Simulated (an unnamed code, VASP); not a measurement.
# One calculation of Ga, two programs

```
Ga
1.0
     4.46675    0.00000    0.00000
     0.00000    4.46675    0.00000
     0.00000    0.00000    4.46675
Ga
4
Direct
  0.03000 0.03000 0.03000
  0.47000 0.97000 0.53000
  0.53000 0.47000 0.97000
  0.97000 0.53000 0.47000
```

Alike in both runs: task relaxation of cell and atoms; functional PBE; k mesh 4 × 4 × 4; occupations gaussian, width 0.1 eV; no spin polarisation.

|  | VASP | unnamed code |
| --- | --- | --- |
| version | VASP 6.6.1 | unnamed code |
| potentials or method | VASP PAW PBE potentials, release 64 (Ga_d), cutoff 500 eV | scalar-relativistic, plane waves, PAW |
| valence electrons in the cell | 52 | 52 |

The unnamed code gave:

```
gap on the k mesh at the Fermi level, each at its own relaxed structure (eV) : none
relaxed volume (Å³/atom)                                                     : 18.75
relaxed cell length with the largest relative difference (Å)                 : 4.218
```

What did VASP give for the same quantities?

gap on the k mesh at the Fermi level, each at its own relaxed structure (eV): none; relaxed volume (Å³/atom): 18.70; relaxed cell length with the largest relative difference (Å): 4.214.

A gap of «none» marks a metal or a gap that the smearing closes.

Noted on VASP's run: the volume moved by over 15 %.
